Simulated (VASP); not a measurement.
Here is a VASP 6.6.1 calculation.

Contents of INCAR:

```
SYSTEM = Cr
PREC     = Accurate       ! precision mode
ENCUT    = 500            ! plane-wave cutoff, eV
EDIFF    = 1E-6           ! SCF threshold, eV
ISMEAR   = -1             ! smearing method
SIGMA    = 0.1            ! smearing width, eV
LREAL    = .False.        ! projectors in reciprocal space
LASPH    = .True.         ! aspherical terms in the spheres
NELM     = 120            ! most SCF steps
ALGO     = Normal         ! electronic algorithm
ISIF     = 2              ! what is computed and relaxed
LWAVE    = .False.        ! write WAVECAR
LCHARG   = .False.        ! write CHGCAR
GGA      = PE             ! functional
NBANDS   = 12             ! bands
GGA_COMPAT= .False.
```

KPOINTS

```
Automatic mesh
0
Gamma
  15 15 15
  0 0 0
```

POSCAR

```
Cr
1.0
    2.3070825747      0.0000000000      0.0000000000
    0.0000000000      2.3070825747      0.0000000000
    0.0000000000      0.0000000000      2.3070825747
Cr
1
Direct
    0.0000000000      0.0000000000      0.0000000000
```

Potentials or basis: VASP PAW PBE potentials, release 64 (Cr_pv).

Run with:

```console
$ cat potpaw_PBE.64/Cr_pv/POTCAR > POTCAR
$ mpirun -np 1 vasp_std > vasp.out
```

Question: Predict the band gap on the k mesh.

Answer: Zero (bands 6 and 7 overlap by 1.82 eV).

Question: Predict the pressure.

Answer: 8.9 GPa.

Caveat: the cell stands under pressure; the run has no spin polarisation. Spin polarisation is off, so any magnetic state and its effect on volume and gap are missing.

Cost: the PBE single point behind this took 12 s (wall time) on one MPI rank of Intel Xeon 8481C. The host was shared, so the time is rough.
